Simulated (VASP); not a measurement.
Wanted: the native input for a VASP 6.6.1 run.

```yaml
Task: single point
Functional: r2SCAN
Potentials_or_basis: VASP PAW PBE potentials, release 64 (Au)
Cutoff: 550 eV
k_mesh: 18 × 18 × 18
Occupations: gaussian, width 0.1 eV
Spin: no spin polarisation
Dipole_correction: no
Further_INCAR_settings: ALGO = Normal; EDIFF = 1e-06; NBANDS = 12
```

The system is Au.

```xyz
1
Lattice="0.0000 2.1026 2.1026 2.1026 0.0000 2.1026 2.1026 2.1026 0.0000" Properties=species:S:1:pos:R:3 pbc="T T T"
Au    0.0000    0.0000    0.0000
```

One way to write it, as run:

POSCAR

```
Au
1.0
    0.0000000000      2.1025855637      2.1025855637
    2.1025855637      0.0000000000      2.1025855637
    2.1025855637      2.1025855637      0.0000000000
Au
1
Direct
    0.0000000000      0.0000000000      0.0000000000
```

INCAR.step1

```
ALGO     = Normal         # electronic algorithm
EDIFF    = 1E-5           # SCF threshold, eV
ENCUT    = 550            # plane-wave cutoff, eV
GGA      = PE             # functional
GGA_COMPAT= False        
ISMEAR   = 0              # smearing method
LASPH    = True           # aspherical terms in the spheres
LCHARG   = False          # write CHGCAR
LREAL    = False          # projectors in reciprocal space
LWAVE    = True           # write WAVECAR
NBANDS   = 12             # bands
NELM     = 120            # most SCF steps
PREC     = Accurate       # precision mode
SIGMA    = 0.1            # smearing width, eV
```

INCAR.step2

```
ALGO     = Normal         # electronic algorithm
EDIFF    = 1E-6           # SCF threshold, eV
ENCUT    = 550            # plane-wave cutoff, eV
GGA_COMPAT= False        
ISIF     = 2              # what is computed and relaxed
ISMEAR   = 0              # smearing method
ISTART   = 1            
LASPH    = True           # aspherical terms in the spheres
LCHARG   = False          # write CHGCAR
LMIXTAU  = True         
LREAL    = False          # projectors in reciprocal space
LWAVE    = False          # write WAVECAR
METAGGA  = R2SCAN         # meta-GGA
NBANDS   = 12             # bands
NELM     = 120            # most SCF steps
PREC     = Accurate       # precision mode
SIGMA    = 0.1            # smearing width, eV
```

KPOINTS

```
k-points
0
Gamma
  18 18 18
```

Potentials or basis: VASP PAW PBE potentials, release 64 (Au).

The run is started by

```bash
$ cat potpaw_PBE.64/Au/POTCAR > POTCAR
$ cp INCAR.step1 INCAR
$ mpirun -np 1 vasp_std > vasp.out
$ cp INCAR.step2 INCAR
$ mpirun -np 1 vasp_std > vasp.out
```

Results of the run:

```json
{
 "Pressure": "-7.4 GPa",
 "Band gap on the k mesh": "zero (an odd number of electrons rules out a gap without spin polarisation)"
}
```

Caveat: the cell stands under tension; the PAW data sets were made with another functional, which shifts forces and pressure a little; spin-orbit coupling is left out, which moves the levels of the heavy elements.

It took 2.8 min on 1 thread of Intel Xeon 8481C, on a shared host, peak memory 0.18 GiB.
